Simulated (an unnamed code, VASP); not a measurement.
## Two plane-wave programs on Br

```
CELL_PARAMETERS angstrom
3.64772 0.00000 0.00000
-1.82386 3.15901 0.00000
0.00000 0.00000 11.76460
ATOMIC_POSITIONS crystal
Br 0.00000 0.00000 0.00000
Br 0.00000 0.00000 0.50000
Br 0.33333 0.66667 0.75000
Br 0.66667 0.33333 0.25000
```

Alike in both runs: task relaxation of cell and atoms; functional PBEsol; k mesh 6 × 6 × 2; occupations gaussian, width 0.1 eV; no spin polarisation.

|  | VASP | unnamed code |
| --- | --- | --- |
| version | VASP 6.6.1 | unnamed code |
| potentials or method | VASP PAW PBE potentials, release 64 (Br), cutoff 600 eV | scalar-relativistic, plane waves, PAW |
| valence electrons in the cell | 28 | 28 |

The unnamed code gave:

| Item | Value |
| --- | --- |
| gap on the k mesh at the Fermi level, each at its own relaxed structure (eV) | none |
| relaxed volume (Å³/atom) | 26.12 |
| relaxed cell length with the largest relative difference (Å) | 3.804 |

**Question.** Which values does VASP return?

**Answer.** gap on the k mesh at the Fermi level, each at its own relaxed structure (eV): none; relaxed volume (Å³/atom): 26.42; relaxed cell length with the largest relative difference (Å): 3.844.

VASP's potentials were made for PBE, not for PBEsol. A gap of «none» marks a metal or a gap that the smearing closes.

Noted on VASP's run: the volume moved by over 15 %.
